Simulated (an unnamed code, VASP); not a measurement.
# Two plane-wave programs on MgSe

The input INCAR:

```
PREC     = Accurate       # precision mode
ENCUT    = 600            # plane-wave cutoff, eV
EDIFF    = 1E-6           # SCF threshold, eV
ISMEAR   = 0              # smearing method
SIGMA    = 0.01           # smearing width, eV
LREAL    = False          # projectors in reciprocal space
LASPH    = True           # aspherical terms in the spheres
NELM     = 120            # most SCF steps
ALGO     = Normal         # electronic algorithm
ISIF     = 2              # what is computed and relaxed
LWAVE    = False          # write WAVECAR
LCHARG   = False          # write CHGCAR
GGA      = PE             # functional
NBANDS   = 11             # bands
GGA_COMPAT= False
```

Contents of KPOINTS:

```
regular mesh
0
Gamma
  4 4 4
```

Contents of POSCAR:

```
MgSe
1.0
   -0.0239100166      2.7386203588      2.7709962184
    2.7012827963      0.0289416026      2.7181545825
    2.7503207928      2.7348067361     -0.0200963939
Mg Se
1 1
Direct
    0.0579800000      0.9885700000      0.9638400000
    0.4749600000      0.5409400000      0.4597600000
```

Input for the unnamed code:

```yaml
crystal:
  lattice:
    - [-0.023910016620137906, 2.738620358762518, 2.7709962184281163]
    - [2.701282796274286, 0.02894160258111891, 2.7181545825323377]
    - [2.7503207927828943, 2.73480673606987, -0.020096393927489607]
  atoms:
    - { symbol: Mg, position: [0.05798, 0.98857, 0.96384] }
    - { symbol: Se, position: [0.47496, 0.54094, 0.45976] }
basis:
  ecutwfc: 540.0
  xc_grid: 2
kpoints:
  mp_grid:
    grid: [4, 4, 4]
hamiltonian:
  xc: pbe
scf:
  convergence:
    dr2_threshold: 1.0e-09
  occupations:
    method: fixed
output:
  forces: true
  stress: true
```

Alike in both runs: task single point; functional PBE; k mesh 4 × 4 × 4; no spin polarisation.

|  | VASP | unnamed code |
| --- | --- | --- |
| version | VASP 6.6.1 | unnamed code |
| potentials or method | VASP PAW PBE potentials, release 64 (Mg, Se), cutoff 600 eV | plane waves, PAW |
| occupations | gaussian, width 0.01 eV | fixed |
| valence electrons in the cell | 8 | 26 |

|  | VASP | unnamed code | unnamed code less VASP |
| --- | --- | --- | --- |
| pressure (GPa) | 3.5 | 3.7 | +0.11 |
| traceless stress, the component that is largest in VASP (GPa) | 3.43 | 3.42 | -0.013 |
| rms of the force components (eV/Å) | 0.467 | 0.465 | -0.0020 |

Atom by atom the forces differ by 0.002 eV/Å (rms over components). VASP's potentials hold 8 valence electrons a cell and the unnamed code's 26, so a difference there can come from the potentials and not from the codes. The unnamed code's warnings: stress scf threshold loose.

The k mesh is coarse, so the values compare programs but aren't converged.
